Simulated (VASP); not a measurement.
A run of VASP 6.6.1 is set up as follows.

The input INCAR:

```
SYSTEM = Si
PREC = Accurate
ENCUT = 520
EDIFF = 1E-6
ISMEAR = 0
SIGMA = 0.15
LREAL = .False.
LASPH = .True.
NELM = 60
ALGO = Normal
ISIF = 2
LWAVE = .False.
LCHARG = .True.
LELF = .True.
LVHAR = .True.
NBANDS = 11
```

KPOINTS

```
regular mesh
0
Gamma
  24 24 14
  0 0 0
```

File POSCAR:

```
Si
1.0
    2.6113006859      0.0000000000      0.0000000000
   -1.3056503430      2.2614527309      0.0000000000
    0.0000000000      0.0000000000      4.6098685497
Si
2
Direct
    0.3333333333      0.6666666667      0.2500000000
    0.6666666667      0.3333333333      0.7500000000
```

Potentials or basis: VASP PAW LDA potentials, release 64 (Si).

The run is started by

```console
$ cat potpaw_LDA.64/Si/POTCAR > POTCAR
$ mpirun -np 1 vasp_std > vasp.out
```

(1) Predict the band gap on the k mesh.

(2) Predict the pressure.

Answers

(1) zero (bands 4 and 5 overlap by 13.46 eV).

(2) 1.8 GPa.

Caveat: the cell differs from its parent crystal (strain -0.015 along x and y, +0.015 along z).

Timing: the LDA single point behind this (2 atoms in its input) took 37 s of wall time on one MPI rank of Intel Xeon 6975P-C (Granite Rapids). The host was shared with other jobs.
